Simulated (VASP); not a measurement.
**Ti23O48 (a cell with a defect): single point with PBEsol**

System: Ti23O48 (a cell with a defect).

```
Ti O
1.0
     9.18283    0.00000    0.00000
     0.00000    9.18283    0.00000
     0.00000    0.00000    8.81661
Ti O
23 48
Cartesian
  0.0439 0.0427 8.7207
  0.0109 0.0099 2.8397
  0.0280 0.0275 5.7887
  9.1123 4.5183 8.7554
  9.1207 4.5310 2.8819
  9.1205 4.5257 5.8240
  4.5189 9.1112 8.7560
  4.5254 9.1248 2.8827
  4.5268 9.1184 5.8248
  4.6243 4.6217 0.1358
  4.6344 4.6337 5.7766
  2.3637 2.3665 1.4534
  2.3603 2.3616 4.3065
  2.3050 2.3035 7.2841
  2.2938 6.7810 1.4623
  2.3011 6.7989 4.3992
  2.2994 6.7645 7.3388
  6.7826 2.2921 1.4616
  6.8003 2.3008 4.3981
  6.7664 2.2976 7.3377
  6.8455 6.8488 1.4743
  6.8417 6.8436 4.3249
  6.9721 6.9702 7.3195
  1.4159 1.4159 0.0237
  1.3984 1.3982 2.9702
  1.4057 1.4052 5.9228
  1.3418 6.0251 0.0048
  1.3827 5.9892 2.9617
  1.3401 6.0232 5.9138
  6.0256 1.3413 0.0049
  5.9887 1.3833 2.9613
  6.0232 1.3401 5.9139
  6.0042 6.0044 0.0058
  6.0484 6.0486 2.9388
  6.0111 6.0106 5.9164
  3.2015 3.2017 0.0031
  3.1574 3.1568 2.9315
  3.2003 3.1997 5.9027
  3.1647 7.8418 0.0124
  3.1877 7.7990 2.9645
  3.1657 7.8443 5.9285
  7.8428 3.1644 0.0128
  7.7982 3.1892 2.9644
  7.8448 3.1656 5.9290
  7.7899 7.7902 0.0238
  7.8041 7.8041 2.9699
  7.8034 7.8035 5.9035
  0.9122 3.7180 1.4921
  0.9141 3.7158 4.4281
  0.9272 3.7256 7.3683
  0.9052 8.2956 1.4908
  0.9104 8.2948 4.4423
  0.9064 8.2935 7.3776
  5.5757 3.6203 1.3256
  5.5816 3.6181 4.6002
  5.5097 3.6770 7.3724
  5.4771 8.2830 1.4919
  5.4740 8.2771 4.4285
  5.4779 8.2729 7.3679
  3.7170 0.9123 1.4907
  3.7162 0.9140 4.4288
  3.7257 0.9265 7.3689
  3.6202 5.5751 1.3256
  3.6183 5.5804 4.5988
  3.6774 5.5097 7.3714
  8.2956 0.9056 1.4915
  8.2946 0.9107 4.4426
  8.2934 0.9065 7.3779
  8.2829 5.4784 1.4904
  8.2775 5.4742 4.4291
  8.2733 5.4778 7.3682
```

```
Program                : VASP 6.6.1
Task                   : single point
Functional             : PBEsol
Potentials or basis    : VASP PAW PBE potentials, release 64 (Ti_sv, O)
Cutoff                 : 520 eV
k mesh                 : 1 × 1 × 1
Occupations            : fermi-dirac, width 0.05 eV
Spin                   : no spin polarisation
Dipole correction      : no
Charge                 : -4
Further INCAR settings : LREAL = Auto; ALGO = Normal; EDIFF = 1e-06; NBANDS = 323; NELECT = 568.0
```

```yaml
Largest_force: 0.123 eV/Å
```

Forces in eV/Å, atoms in the order of the input:
```
Ti  -0.009 -0.006  0.056
Ti  -0.012 -0.009  0.030
Ti  -0.010 -0.006  0.033
Ti   0.027  0.025  0.024
Ti   0.025  0.026  0.029
Ti   0.016  0.019  0.038
Ti   0.027  0.027  0.022
Ti   0.022  0.030  0.021
Ti   0.025  0.024  0.032
Ti  -0.005 -0.008 -0.058
Ti  -0.001 -0.009  0.063
Ti  -0.041 -0.047 -0.040
Ti  -0.029 -0.034  0.081
Ti   0.008  0.013  0.025
Ti  -0.040  0.067  0.007
Ti  -0.032  0.046  0.003
Ti  -0.013  0.047  0.016
Ti   0.063 -0.037  0.009
Ti   0.047 -0.033  0.004
Ti   0.050 -0.005  0.011
Ti   0.034  0.028 -0.031
Ti   0.039  0.034  0.069
Ti  -0.029 -0.025  0.024
O   -0.007 -0.006  0.000
O   -0.014 -0.014 -0.008
O   -0.014 -0.013 -0.026
O   -0.032 -0.024 -0.001
O   -0.028 -0.027 -0.004
O   -0.030 -0.023 -0.014
O   -0.026 -0.032 -0.001
O   -0.026 -0.030 -0.002
O   -0.023 -0.031 -0.016
O   -0.013 -0.011 -0.022
O   -0.079 -0.082 -0.018
O   -0.016 -0.014  0.008
O    0.027  0.028 -0.018
O    0.086  0.085 -0.022
O    0.029  0.030 -0.008
O   -0.019 -0.015 -0.002
O   -0.008 -0.007 -0.001
O   -0.019 -0.015 -0.002
O   -0.017 -0.017 -0.001
O   -0.005 -0.009 -0.002
O   -0.013 -0.017 -0.003
O    0.017  0.018  0.018
O    0.015  0.015 -0.004
O    0.025  0.024 -0.027
O    0.025 -0.021 -0.013
O    0.027 -0.019 -0.015
O    0.021 -0.020 -0.011
O    0.032 -0.030 -0.021
O    0.032 -0.034 -0.019
O    0.035 -0.034 -0.025
O   -0.018  0.025  0.038
O   -0.014  0.020 -0.040
O   -0.018  0.020 -0.006
O    0.020 -0.018 -0.011
O    0.019 -0.019 -0.015
O    0.023 -0.023 -0.013
O   -0.020  0.025 -0.013
O   -0.021  0.025 -0.014
O   -0.019  0.020 -0.012
O    0.029 -0.021  0.036
O    0.020 -0.013 -0.036
O    0.020 -0.020 -0.001
O   -0.030  0.032 -0.020
O   -0.032  0.031 -0.019
O   -0.033  0.033 -0.024
O   -0.021  0.019 -0.011
O   -0.022  0.021 -0.016
O   -0.023  0.025 -0.013
```

Levels at points of the mesh, in eV from the Fermi level:
| k point | band 281 | band 282 | band 283 | band 284 | band 285 | band 286 | band 287 | band 288 |
| --- | --- | --- | --- | --- | --- | --- | --- | --- |
| (0.00, 0.00, 0.00) | -1.55 | -1.47 | -1.39 | -0.94 | 0.94 | 1.09 | 1.26 | 1.27 |

It took 14 min on 1 thread of Oxide Virtual Turin-like Processor, with other jobs on the host, peak memory 0.66 GiB.

Caveat: the k points lie up to 0.71 Å⁻¹ apart; the cell carries a net charge on a neutralising background, which shifts energy and pressure; the cell is charged against a uniform background, so pressure and absolute levels hang on convention; the PAW data sets were made with another functional, which shifts forces and pressure a little.
